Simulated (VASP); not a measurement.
A run of VASP 6.6.1 is set up as follows.

The input INCAR:

```
SYSTEM = Ca
ALGO     = Normal         ! electronic algorithm
DIPOL    = 0.5 0.5 0.462
EDIFF    = 1E-7           ! SCF threshold, eV
EDIFFG   = -0.01          ! ionic threshold
ENCUT    = 500            ! plane-wave cutoff, eV
GGA      = PE             ! functional
GGA_COMPAT= .FALSE.      
IBRION   = 2              ! ionic algorithm
IDIPOL   = 3            
ISIF     = 3              ! what is computed and relaxed
ISMEAR   = -1             ! smearing method
LASPH    = .TRUE.         ! aspherical terms in the spheres
LCHARG   = .FALSE.        ! write CHGCAR
LDIPOL   = .TRUE.       
LREAL    = .FALSE.        ! projectors in reciprocal space
LWAVE    = .FALSE.        ! write WAVECAR
NELM     = 120            ! most SCF steps
NELMDL   = -8           
NELMIN   = 4            
NSW      = 32             ! ionic steps
PREC     = Accurate       ! precision mode
SIGMA    = 0.05           ! smearing width, eV
```

KPOINTS

```
k-points
0
G
  12 12 1
  0 0 0
```

The input POSCAR:

```
Ca
1.0
    3.8567296450      0.0000000000      0.0000000000
   -1.9283648225      3.3400258480      0.0000000000
    0.0000000000      0.0000000000     23.8000000000
Ca
1
Direct
    0.0000000000      0.0000000000      0.4621848740
```

Potentials or basis: VASP PAW PBE potentials, release 64 (Ca_sv).

Run with:

```sh
$ cat potpaw_PBE.64/Ca_sv/POTCAR > POTCAR
$ mpirun -np 1 vasp_std > vasp.out
```

(1) Predict the band gap on the k mesh.

(2) Predict the space group after relaxing (to 0.1 Å).

(3) What does it give for the relaxed cell?

## Answers

(1) zero (bands 5 and 6 overlap by 0.43 eV).

(2) P6/mmm (No. 191).

(3) a = 3.860 Å, b = 3.860 Å, c = 23.791 Å, α = 90.00°, β = 90.00°, γ = 120.00°.

Time and hardware: the PBE cell relaxation behind this took 2.1 min (wall time) on one MPI rank of Intel Xeon 8481C. The host was shared with other jobs.
